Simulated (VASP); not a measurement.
Set up this calculation in VASP 6.6.1, as the native input.

```yaml
Task: single point
Functional: PBE
Potentials_or_basis: VASP PAW PBE potentials, release 64 (Mn_pv, As)
Cutoff: 520 eV
k_mesh: 14 × 14 × 8
Occupations: gaussian, width 0.05 eV
Spin: collinear spin, ferromagnetic start
Starting_moments: "[3.5, 3.5, 0.0, 0.0] μB"
Hubbard_terms: Mn d U = 4.0 eV
Dipole_correction: no
Further_INCAR_settings: ALGO = Normal; EDIFF = 1e-06; NBANDS = 30
```

The structure of MnAs lies in POSCAR:

```
MnAs
1.0
    3.7172000000      0.0000000000      0.0000000000
   -1.8586000000      3.2191896309      0.0000000000
    0.0000000000      0.0000000000      5.7044000000
Mn As
2 2
Direct
    0.0000000000      0.0000000000      0.0000000000
    0.0000000000      0.0000000000      0.5000000000
    0.3333333333      0.6666666667      0.2500000000
    0.6666666667      0.3333333333      0.7500000000
```

These files were run (other wordings do the same):

INCAR

```
SYSTEM = MnAs
  PREC = Accurate
  ENCUT = 520
  EDIFF = 1E-6
  ISMEAR = 0
  SIGMA = 0.05
  LREAL = .FALSE.
  LASPH = .TRUE.
  NELM = 150
  ALGO = Normal
  ISIF = 2
  LWAVE = .FALSE.
  LCHARG = .FALSE.
  ISPIN = 2
  MAGMOM = 3.5 3.5 0 0
  LORBIT = 11
  LMAXMIX = 4
  LDAU = .TRUE.
  LDAUTYPE = 2
  LDAUL = 2 -1
  LDAUU = 4 0
  LDAUJ = 0 0
  LDAUPRINT = 1
  GGA = PE
  NBANDS = 30
```

KPOINTS

```
Automatic mesh
0
G
  14 14 8
  0 0 0
```

Potentials or basis: VASP PAW PBE potentials, release 64 (Mn_pv, As).

Run with:

```sh
$ cat potpaw_PBE.64/Mn_pv/POTCAR potpaw_PBE.64/As/POTCAR > POTCAR
$ mpirun -np 1 vasp_std > vasp.out
```

It gave:

The pressure is 12.6 GPa. The band gap on the k mesh is zero (filled and empty bands overlap) and the net moment is 7.97 μB per cell. The site moments are Mn +4.14; As -0.21 μB and the valence electrons inside the program's atomic spheres are Mn 11.51; As 2.86.

Caveat: the cell stands under pressure; the run started ferromagnetic, and an antiferromagnetic order may lie lower in energy; the U is typed as a test and isn't derived for this compound.

Wall time 4.2 min on 1 thread of Intel(R) Xeon(R) Platinum 8559C (Emerald Rapids), with other jobs on the host, peak memory 0.45 GiB.
